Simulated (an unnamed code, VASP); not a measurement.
# Two plane-wave programs on I

File POSCAR:

```
I
1.0
    3.8700618714     -2.3126027455      0.0000000000
    3.8700618714      2.3126027455      0.0000000000
    0.0000000000      0.0000000000      9.8887364343
I
4
Direct
    0.8457316503      0.1542683497      0.1200270611
    0.6542683497      0.3457316503      0.6200270611
    0.1542683497      0.8457316503      0.8799729389
    0.3457316503      0.6542683497      0.3799729389
```

The input INCAR.step1:

```
SYSTEM = I
PREC = Accurate ; ENCUT = 550
ISMEAR = 1 ; SIGMA = 0.1
LREAL = .False. ; LASPH = .True.
NELM = 120 ; NBANDS = 22
GGA = PE ; ALGO = Normal
EDIFF = 1E-5 ; LWAVE = .True.
LCHARG = .False. ; GGA_COMPAT = .False.
```

File INCAR.step2:

```
SYSTEM = I
PREC = Accurate ; ENCUT = 550
EDIFF = 1E-6 ; ISMEAR = 1
SIGMA = 0.1 ; LREAL = .False.
LASPH = .True. ; NELM = 120
ALGO = Normal ; ISIF = 2
LWAVE = .False. ; LCHARG = .False.
METAGGA = R2SCAN ; LMIXTAU = .True.
NBANDS = 22 ; ISTART = 1
GGA_COMPAT = .False.
```

The input KPOINTS:

```
Automatic mesh
0
Gamma
  8 8 4
  0 0 0
```

Input for the unnamed code:

```yaml
crystal:
  lattice:
    - [3.8700618714, -2.3126027455, 0.0]
    - [3.8700618714, 2.3126027455, 0.0]
    - [0.0, 0.0, 9.8887364343]
  atoms:
    - { symbol: I, position: [0.8457316503, 0.1542683497, 0.1200270611] }
    - { symbol: I, position: [0.6542683497, 0.3457316503, 0.6200270611] }
    - { symbol: I, position: [0.1542683497, 0.8457316503, 0.8799729389] }
    - { symbol: I, position: [0.3457316503, 0.6542683497, 0.3799729389] }
hamiltonian:
  xc: r2scan
  pseudopotentials:
    kind: paw
    paw:
      I: "pseudopotentials/I.paw"
basis:
  ecutwfc: 500
  fft_grid_basis: typed
kpoints:
  mp_grid: { grid: [8, 8, 4], shift: [0, 0, 0] }
magnetization:
  spin_polarized: false
scf:
  occupations: { method: methfessel_paxton, width: 0.1 }
  lower_state_search: "off"
output:
  stress: true
```

Alike in both runs: task single point; functional r2SCAN; k mesh 8 × 8 × 4; occupations methfessel-paxton of order 1, width 0.1 eV; no spin polarisation.

|  | VASP | unnamed code |
| --- | --- | --- |
| version | VASP 6.6.1 | unnamed code |
| potentials or method | VASP PAW PBE potentials, release 64 (I) | plane waves (500 eV) with PAW, scalar-relativistic |
| plane-wave cutoff (eV) | 550 | 500 |
| valence electrons in the cell | 28 | 68 |

|  | VASP | unnamed code | unnamed code less VASP |
| --- | --- | --- | --- |
| pressure (GPa) | -0.1 | 0.0 | +0.05 |
| traceless stress, the component that is largest in VASP (GPa) | 0.06 | 0.03 | -0.030 |

VASP's potentials were made for PBE, not for r2SCAN. VASP's potentials hold 28 valence electrons a cell and the unnamed code's 68, so a difference there can come from the potentials and not from the codes.

Spin-orbit coupling is off throughout.

Cost of the runs:

|  | unnamed code | VASP |
| --- | --- | --- |
| wall time | 14 s | not given |
| run on | 2 threads | 1 core |
| processor | Intel Xeon Platinum 8375C (Ice Lake) | Intel Xeon 8259CL |
| launch command | `dft run input.yaml --threads 2 --pin off --max-ram 5120MiB --backend cpu --events-out ev --progress --plain --runs-dir out` | `mpirun -np 1 vasp_std > vasp.out` |

Each time is that of a single run on a host shared with other jobs, which can slow it. A time includes anything else that the run computed. The unnamed code was a development build. These times show the scale of the cost.
